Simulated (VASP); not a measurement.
# C (Fmmm) in VASP: a series of runs

C is run at these levels: LDA; tasks: single point.

Program: VASP 6.6.1. These are calculated values, not measurements. Logs are shortened: lines on timing, memory, paths and dates and some standing lists are left out, and cuts for length are marked.

**1. The cell of the first run**

The structure is orthorhombic, space group Fmmm (No. 69). The conventional cell has a = 2.441 Å, b = 4.224 Å, c = 6.356 Å, α = 90.00°, β = 90.00°, γ = 90.00°. Within 1.9 Å of C (site symmetry m2m) lie 3 C at 1.41 Å.

**2. Single point, LDA (8.19 Å³/atom)**

Contents of INCAR:

```
ALGO = Fast ; EDIFF = 1E-6
ENCUT = 520 ; ISIF = 2
ISMEAR = 0 ; LASPH = T
LCHARG = F ; LREAL = F
LWAVE = F ; NBANDS = 16
NELM = 60 ; PREC = Accurate
SIGMA = 0.1
```

Contents of KPOINTS:

```
k-points
0
Gamma
  18 18 6
```

Contents of POSCAR:

```
C
1.0
    1.2206652071     -2.1121744835      0.0000000000
    1.2206652071      2.1121744835      0.0000000000
    0.0000000000      0.0000000000      6.3558428812
C
4
Direct
    0.0832863314      0.9167136686      0.7500000000
    0.5832863314      0.4167136686      0.2500000000
    0.9167136686      0.0832863314      0.2500000000
    0.4167136686      0.5832863314      0.7500000000
```

Potentials or basis: VASP PAW LDA potentials, release 64 (C).

On the command line:

```console
$ cat potpaw_LDA.64/C/POTCAR > POTCAR
$ mpirun -np 1 vasp_std > vasp.out
```

OUTCAR:

```text
EDIFF = 1E-6
   ENCUT = 520
   ISIF = 2
   ISMEAR = 0
   LASPH = T
   LREAL = F
   NELM = 60
   PREC = Accurate

 ion  position               nearest neighbor table
   1  0.083  0.917  0.750-   4 1.41   4 1.41   4 1.41
   2  0.583  0.417  0.250-   3 1.41   3 1.41   3 1.41
   3  0.917  0.083  0.250-   2 1.41   2 1.41   2 1.41
   4  0.417  0.583  0.750-   1 1.41   1 1.41   1 1.41

  LATTYP: Found a base centered orthorhombic cell.
 ALAT       =     2.4413304142
 B/A-ratio  =     1.7303470855
 C/A-ratio  =     2.6034341129

  Lattice vectors:

 A1 = (   1.2206652071,  -2.1121744835,   0.0000000000)
 A2 = (   1.2206652071,   2.1121744835,   0.0000000000)
 A3 = (   0.0000000000,   0.0000000000,   6.3558428812)

Analysis of symmetry for initial positions (statically):
=====================================================================
 Subroutine PRICEL returns following result:

  LATTYP: Found a face centered orthorhombic cell.
 ALAT       =     2.4413304142
 B/A-ratio  =     1.7303470855
 C/A-ratio  =     2.6034341129

  Lattice vectors:

 A1 = (   0.0000000000,  -2.1121744835,  -3.1779214406)
 A2 = (   1.2206652071,   0.0000000000,  -3.1779214406)
 A3 = (   1.2206652071,  -2.1121744835,   0.0000000000)

   2 primitive cells build up your supercell.

 Routine SETGRP: Setting up the symmetry group for a
 base centered orthorhombic supercell.

 Subroutine GETGRP returns: Found  8 space group operations
 (whereof  4 operations were pure point group operations)
 out of a pool of  8 trial point group operations.

The static configuration has the point symmetry C_2h.
 The point group associated with its full space group is D_2h.

Analysis of symmetry for dynamics (positions and initial velocities):
=====================================================================
 Subroutine PRICEL returns following result:

  LATTYP: Found a face centered orthorhombic cell.
 ALAT       =     2.4413304142
 B/A-ratio  =     1.7303470855
 C/A-ratio  =     2.6034341129

  Lattice vectors:

 A1 = (   0.0000000000,  -2.1121744835,  -3.1779214406)
 A2 = (   1.2206652071,   0.0000000000,  -3.1779214406)
 A3 = (   1.2206652071,  -2.1121744835,   0.0000000000)

   2 primitive cells build up your supercell.

 Routine SETGRP: Setting up the symmetry group for a
 base centered orthorhombic supercell.

 Subroutine GETGRP returns: Found  8 space group operations
 (whereof  4 operations were pure point group operations)
 out of a pool of  8 trial point group operations.

The dynamic configuration has the point symmetry C_2h.
 The point group associated with its full space group is D_2h.

 Subroutine INISYM returns: Found  8 space group operations
 (whereof  4 operations are pure point group operations),
 and found     2 'primitive' translations

----------------------------------------------------------------------------------------

                                     Primitive cell

  volume of cell :      16.3870

  direct lattice vectors                    reciprocal lattice vectors
     0.000000000 -2.112174484 -3.177921441    -0.409612724 -0.236722867 -0.157335544
     1.220665207  0.000000000 -3.177921441     0.409612724  0.236722867 -0.157335544
     1.220665207 -2.112174484  0.000000000     0.409612724 -0.236722867  0.157335544

  length of vectors
     3.815817833  3.404292618  2.439529585     0.498572736  0.498572736  0.498572736

  position of ions in fractional coordinates (direct lattice)
     0.333286331  0.166713669  0.833286331
     0.666713669  0.833286331  0.166713669

  ion indices of the primitive-cell ions
   primitive index   ion index
                 1           1
                 2           4

----------------------------------------------------------------------------------------

 KPOINTS: k-points

Automatic generation of k-mesh.
 Grid dimensions read from file:
 generate k-points for:   18   18    6

 Generating k-lattice:

  Cartesian coordinates                     Fractional coordinates (reciprocal lattice)
     0.022756262 -0.013151270  0.000000000     0.055555556 -0.000000000  0.000000000
     0.022756262  0.013151270  0.000000000    -0.000000000  0.055555556  0.000000000
     0.000000000  0.000000000  0.026222591     0.000000000  0.000000000  0.166666667

  Length of vectors
     0.026283139  0.026283139  0.026222591

  Shift w.r.t. Gamma in fractional coordinates (k-lattice)
     0.000000000  0.000000000  0.000000000

 Subroutine IBZKPT returns following result:
 ===========================================

 Found    364 irreducible k-points:

 Following reciprocal coordinates:
            Coordinates               Weight
  0.000000  0.000000  0.000000      1.000000
  0.055556 -0.000000  0.000000      4.000000
  0.111111 -0.000000  0.000000      4.000000
  0.166667 -0.000000  0.000000      4.000000
  0.222222 -0.000000  0.000000      4.000000
  0.277778  0.000000  0.000000      4.000000
[... 16 lines left out ...]
 -0.277778  0.055556  0.000000      4.000000
 -0.222222  0.055556  0.000000      4.000000
 [... further k-points ...]
   k-points           NKPTS =    364   k-points in BZ     NKDIM =    364   number of bands    NBANDS=     16
   number of dos      NEDOS =    301   number of ions     NIONS =      4
   total plane-waves  NPLWV =  15552
   dimension x,y,z NGX =    18 NGY =   18 NGZ =   48
   dimension x,y,z NGXF=    36 NGYF=   36 NGZF=   96
   ions per type =               4
   NGX,Y,Z   is equivalent  to a cutoff of  12.27, 12.27, 12.56 a.u.
   NGXF,Y,Z  is equivalent  to a cutoff of  24.53, 24.53, 25.11 a.u.
 SYSTEM =  unknown system
   PREC   = accura    normal or accurate (medium, high low for compatibility)
   ISTART =      0    job   : 0-new  1-cont  2-samecut
   ICHARG =      2    charge: 1-file 2-atom 10-const
   ISPIN  =      1    spin polarized calculation?
   LNONCOLLINEAR =      F non collinear calculations
   LSORBIT =      F    spin-orbit coupling
   LASPH  =      T    aspherical Exc in radial PAW
   ENCUT  =  520.0 eV  38.22 Ry    6.18 a.u.   4.54  4.54 11.82*2*pi/ulx,y,z
   NELM   =     60;   NELMIN=  2; NELMDL= -5     # of ELM steps
   EDIFF  = 0.1E-05   stopping-criterion for ELM
   LREAL  =      F    real-space projection
   EDIFFG = 0.1E-04   stopping-criterion for IOM
   NSW    =      0    number of steps for IOM
   IBRION =     -1    ionic relax: 0-MD 1-quasi-New 2-CG
   NFREE  =      0    steps in history (QN), initial steepest desc. (CG)
   ISIF   =      2    stress and relaxation
   ISYM   =      2    0-nonsym 1-usesym 2-fastsym
   POTIM  = 0.5000    time-step for ionic-motion
   TEBEG  =    0.0;   TEEND  =   0.0 temperature during run
   PSTRESS=    0.0 pullay stress
   NELECT =      16.0000    total number of electrons
   NUPDOWN=      -1.0000    fix difference up-down
   EMIN   =  10.00;   EMAX   =-10.00  energy-range for DOS
   EFERMI =   0.00;   METHOD = LEGACY
   ISMEAR =     0;   SIGMA  =   0.10  broadening in eV -4-tet -1-fermi 0-gaus
   EFERMI_NEDOS =   21; number of points for ismear=-14 and -15
   IALGO  =     68    algorithm
   IMIX   =      4    mixing-type and parameters
     AMIX     =   0.40;   BMIX     =  1.00
     AMIX_MAG =   1.60;   BMIX_MAG =  1.00
  volume/ion in A,a.u.               =       8.19        55.29
  Fermi-wavevector in a.u.,A,eV,Ry     =   1.289056  2.435962 22.608317  1.661664
  Thomas-Fermi vector in A             =   2.420972
   LORBIT       =      0    0 simple, 1 ext, 2 COOP (PROOUT), +10 PAW based schemes
   GGA     = CA    functional components
   LHFCALC =     F    Hartree Fock is set to
   AEXX    =    0.0000 exact exchange contribution
   IVDW    =     0    specifies the selected vdW correction
   LEPSILON=     F    determine dielectric tensor
   LRPA    =     F    only Hartree local field effects (RPA)
 non-spin polarized calculation
 RMM-DIIS sequential band-by-band and
 Gauss-broadening in eV      SIGMA  =   0.10
  energy-cutoff  :      520.00
  volume of cell :       32.77
 maximum number of plane-waves:       912
   NGX =  9   NGY =  9   NGZ = 23

 number of electron      15.9999996 magnetization

 Free energy of the ion-electron system (eV)
  ---------------------------------------------------
  ext. energy  EPLUGINS =         0.00000000
  ---------------------------------------------------
  free energy    TOTEN  =       -40.42545299 eV

  energy without entropy =      -40.42507650  energy(sigma->0) =      -40.42526474

 E-fermi :   5.2610     XC(G=0): -11.1663

 val. band max:        5.2362355873   @ k =   0.3333   0.3333   0.5000
 cond. band min:       5.3765437457   @ k =   0.3333   0.3333   0.3333
 fundamental gap:      0.1403081583
 Fermi energy:         5.2610213034

 k-point     1 :       0.0000    0.0000    0.0000
  band No.  band energies     occupation
      1     -14.4978      2.00000
      2     -14.0245      2.00000
      3      -3.7971      2.00000
      4      -1.1483      2.00000
      5       2.2387      2.00000
      6       2.2739      2.00000
[... 8 lines left out ...]
     15      16.8813      0.00000
     16      17.0962      0.00000

 k-point     2 :       0.0556   -0.0000    0.0000
  band No.  band energies     occupation
      1     -14.4229      2.00000
      2     -13.9516      2.00000
      3      -3.7047      2.00000
      4      -1.0634      2.00000
      5       1.9508      2.00000
      6       2.0032      2.00000
[... 8 lines left out ...]
     15      16.7835      0.00000
     16      16.8586      0.00000

 k-point     3 :       0.1111   -0.0000    0.0000
  band No.  band energies     occupation
      1     -14.1987      2.00000
      2     -13.7336      2.00000
      3      -3.4285      2.00000
      4      -0.8100      2.00000
      5       1.1311      2.00000
      6       1.2067      2.00000
[... 8 lines left out ...]
     15      16.1794      0.00000
     16      16.9665      0.00000
[... 362 lines left out ...]
 k-point    23 :      -0.2778    0.0556    0.0000
  band No.  band energies     occupation
      1     -12.9379      2.00000
      2     -12.5072      2.00000
      3      -2.1802      2.00000
      4      -2.0288      2.00000
      5      -1.8875      2.00000
      6      -0.0284      2.00000
[... 8 lines left out ...]
     15      18.3331      0.00000
     16      18.6447      0.00000

 k-point    24 :      -0.2222    0.0556    0.0000
  band No.  band energies     occupation
      1     -13.5288      2.00000
      2     -13.0819      2.00000
      3      -2.6074      2.00000
      4      -0.7636      2.00000
      5      -0.6566      2.00000
      6      -0.0605      2.00000
[... 8 lines left out ...]
     15      17.0270      0.00000
     16      17.4269      0.00000

 [... further k-points ...]
[... 5 lines left out ...]
  --------------------------------------------------------------------------------------
  -------------------------------------------------------------------------------------
  Total        0.7768307      0.7740030      0.4858377      0.0000000     -0.0000000      0.0000000
  in kB       37.9758474     37.8376126     23.7504737      0.0000000     -0.0000000      0.0000000
  external PRESSURE =      33.1879779 kB  Pullay stress =       0.0000000 kB

 VOLUME and BASIS-vectors are now :
 -----------------------------------------------------------------------------
  energy-cutoff  :      520.00
  volume of cell :       32.77
      direct lattice vectors                 reciprocal lattice vectors
     1.220665207 -2.112174484  0.000000000     0.409612724 -0.236722867  0.000000000
     1.220665207  2.112174484  0.000000000     0.409612724  0.236722867  0.000000000
     0.000000000  0.000000000  6.355842881     0.000000000  0.000000000  0.157335544

 POSITION                                       TOTAL-FORCE (eV/Angst)
 -----------------------------------------------------------------------------------
      1.22067      1.76034      4.76688         0.000000      0.000274     -0.000000
      1.22067     -0.35183      1.58896         0.000000      0.000274      0.000000
      1.22067     -1.76034      1.58896         0.000000     -0.000274      0.000000
      1.22067      0.35183      4.76688         0.000000     -0.000274      0.000000
 -----------------------------------------------------------------------------------
    total drift:                               -0.000000     -0.000000      0.000000

  FREE ENERGIE OF THE ION-ELECTRON SYSTEM (eV)
  ---------------------------------------------------
  free  energy   TOTEN  =       -40.4254529878 eV

  energy  without entropy=      -40.4250764951  energy(sigma->0) =      -40.42526474
```

Run time: 3.9 min. Hardware: 1 thread of Oxide Virtual Turin-like, shared host; peak memory 0.19 GiB.

Results:

| Quantity | Value |
| --- | --- |
| Free energy | -40.4255 eV |
| Pressure | 3.3 GPa |
| Band gap on the k mesh | zero (filled and empty bands touch) |

Stress tensor (GPa, compression positive):
```
3.80 0.00 0.00
0.00 3.78 0.00
0.00 0.00 2.38
```

Caveat: the cell stands under pressure.

**3. Single point, LDA (8.45 Å³/atom)**

This run uses another cell than the first one, of 8.45 Å³/atom.

Contents of INCAR:

```
ALGO     = Fast           # electronic algorithm
EDIFF    = 1E-6           # SCF threshold, eV
ENCUT    = 520            # plane-wave cutoff, eV
GGA      = CA             # functional
ISIF     = 2              # what is computed and relaxed
ISMEAR   = 0              # smearing method
LASPH    = True           # aspherical terms in the spheres
LCHARG   = False          # write CHGCAR
LREAL    = False          # projectors in reciprocal space
LWAVE    = False          # write WAVECAR
NBANDS   = 16             # bands
NELM     = 60             # most SCF steps
PREC     = Accurate       # precision mode
SIGMA    = 0.1            # smearing width, eV
```

KPOINTS is that of step 2.

Contents of POSCAR:

```
C
1.0
    1.2218942035     -2.1148438083      0.0000000000
    1.2218942035      2.1148438083      0.0000000000
    0.0000000000      0.0000000000      6.5438221654
C
4
Direct
    0.0832939706      0.9167060294      0.7500000000
    0.5832939706      0.4167060294      0.2500000000
    0.9167060294      0.0832939706      0.2500000000
    0.4167060294      0.5832939706      0.7500000000
```

Potentials or basis: VASP PAW LDA potentials, release 64 (C).

On the command line:

```console
$ cat potpaw_LDA.64/C/POTCAR > POTCAR
$ mpirun -np 1 vasp_std > vasp.out
```

OUTCAR:

```text
EDIFF = 1E-6
   ENCUT = 520
   GGA = CA
   ISIF = 2
   ISMEAR = 0
   LASPH = True
   LREAL = False
   NELM = 60
   PREC = Accurate

 ion  position               nearest neighbor table
   1  0.083  0.917  0.750-   4 1.41   4 1.41   4 1.41
   2  0.583  0.417  0.250-   3 1.41   3 1.41   3 1.41
   3  0.917  0.083  0.250-   2 1.41   2 1.41   2 1.41
   4  0.417  0.583  0.750-   1 1.41   1 1.41   1 1.41

  LATTYP: Found a base centered orthorhombic cell.
 ALAT       =     2.4437884070
 B/A-ratio  =     1.7307912602
 C/A-ratio  =     2.6777368068

  Lattice vectors:

 A1 = (   1.2218942035,  -2.1148438083,   0.0000000000)
 A2 = (   1.2218942035,   2.1148438083,   0.0000000000)
 A3 = (   0.0000000000,   0.0000000000,   6.5438221654)

Analysis of symmetry for initial positions (statically):
=====================================================================
 Subroutine PRICEL returns following result:

  LATTYP: Found a face centered orthorhombic cell.
 ALAT       =     2.4437884070
 B/A-ratio  =     1.7307912602
 C/A-ratio  =     2.6777368068

  Lattice vectors:

 A1 = (   0.0000000000,  -2.1148438083,  -3.2719110827)
 A2 = (   1.2218942035,   0.0000000000,  -3.2719110827)
 A3 = (   1.2218942035,  -2.1148438083,   0.0000000000)

   2 primitive cells build up your supercell.

 Routine SETGRP: Setting up the symmetry group for a
 base centered orthorhombic supercell.

 Subroutine GETGRP returns: Found  8 space group operations
 (whereof  4 operations were pure point group operations)
 out of a pool of  8 trial point group operations.

The static configuration has the point symmetry C_2h.
 The point group associated with its full space group is D_2h.

Analysis of symmetry for dynamics (positions and initial velocities):
[... 134 lines left out ...]
   PSTRESS=    0.0 pullay stress
   NELECT =      16.0000    total number of electrons
   NUPDOWN=      -1.0000    fix difference up-down
   EMIN   =  10.00;   EMAX   =-10.00  energy-range for DOS
   EFERMI =   0.00;   METHOD = LEGACY
   ISMEAR =     0;   SIGMA  =   0.10  broadening in eV -4-tet -1-fermi 0-gaus
   EFERMI_NEDOS =   21; number of points for ismear=-14 and -15
   IALGO  =     68    algorithm
   IMIX   =      4    mixing-type and parameters
     AMIX     =   0.40;   BMIX     =  1.00
     AMIX_MAG =   1.60;   BMIX_MAG =  1.00
  volume/ion in A,a.u.               =       8.45        57.06
  Fermi-wavevector in a.u.,A,eV,Ry     =   1.275627  2.410585 22.139729  1.627224
  Thomas-Fermi vector in A             =   2.408329
   LORBIT       =      0    0 simple, 1 ext, 2 COOP (PROOUT), +10 PAW based schemes
   GGA     = CA    functional components
   LHFCALC =     F    Hartree Fock is set to
   AEXX    =    0.0000 exact exchange contribution
   IVDW    =     0    specifies the selected vdW correction
   LEPSILON=     F    determine dielectric tensor
   LRPA    =     F    only Hartree local field effects (RPA)
 non-spin polarized calculation
 RMM-DIIS sequential band-by-band and
 Gauss-broadening in eV      SIGMA  =   0.10
  energy-cutoff  :      520.00
  volume of cell :       33.82
 maximum number of plane-waves:       934
   NGX =  9   NGY =  9   NGZ = 25

 number of electron      15.9999996 magnetization

 Free energy of the ion-electron system (eV)
  ---------------------------------------------------
  ext. energy  EPLUGINS =         0.00000000
  ---------------------------------------------------
  free energy    TOTEN  =       -40.43717683 eV

  energy without entropy =      -40.43687731  energy(sigma->0) =      -40.43702707

 E-fermi :   4.9431     XC(G=0): -10.9703

 val. band max:        4.9419690919   @ k =   0.3333   0.3333   0.5000
 cond. band min:       5.0652349528   @ k =   0.3333   0.3333   0.3333
 fundamental gap:      0.1232658609
 Fermi energy:         4.9430883180

 k-point     1 :       0.0000    0.0000    0.0000
  band No.  band energies     occupation
      1     -14.7269      2.00000
      2     -14.3435      2.00000
      3      -3.9298      2.00000
      4      -1.6197      2.00000
      5       1.9410      2.00000
      6       1.9683      2.00000
[... 433 lines left out ...]
      3      -2.7460      2.00000
      4      -1.0514      2.00000
      5      -0.9682      2.00000
      6      -0.5271      2.00000
[... 8 lines left out ...]
     15      16.5205      0.00000
     16      16.6731      0.00000

 [... further k-points ...]
[... 5 lines left out ...]
  --------------------------------------------------------------------------------------
  -------------------------------------------------------------------------------------
  Total        0.4824762      0.4803056      0.1798341      0.0000000      0.0000000      0.0000000
  in kB       22.8566789     22.7538453      8.5194046      0.0000000      0.0000000      0.0000000
  external PRESSURE =      18.0433096 kB  Pullay stress =       0.0000000 kB

 VOLUME and BASIS-vectors are now :
 -----------------------------------------------------------------------------
  energy-cutoff  :      520.00
  volume of cell :       33.82
      direct lattice vectors                 reciprocal lattice vectors
     1.221894203 -2.114843808  0.000000000     0.409200730 -0.236424079  0.000000000
     1.221894203  2.114843808  0.000000000     0.409200730  0.236424079  0.000000000
     0.000000000  0.000000000  6.543822165     0.000000000  0.000000000  0.152815889

 POSITION                                       TOTAL-FORCE (eV/Angst)
 -----------------------------------------------------------------------------------
      1.22189      1.76254      4.90787         0.000000      0.000366      0.000000
      1.22189     -0.35231      1.63596         0.000000      0.000366     -0.000000
      1.22189     -1.76254      1.63596         0.000000     -0.000366     -0.000000
      1.22189      0.35231      4.90787         0.000000     -0.000366     -0.000000
 -----------------------------------------------------------------------------------
    total drift:                               -0.000000     -0.000000     -0.000000

  FREE ENERGIE OF THE ION-ELECTRON SYSTEM (eV)
  ---------------------------------------------------
  free  energy   TOTEN  =       -40.4371768252 eV

  energy  without entropy=      -40.4368773149  energy(sigma->0) =      -40.43702707
```

It took 4.1 min on 1 thread of Oxide Virtual Turin-like, shared host; peak memory 0.2 GiB.

What came out:

```yaml
Free_energy: -40.4372 eV
Pressure: 1.8 GPa
Band_gap_on_the_k_mesh: zero (filled and empty bands touch)
```

The gap in the log of VASP goes by the Fermi energy; the results here count the filled bands.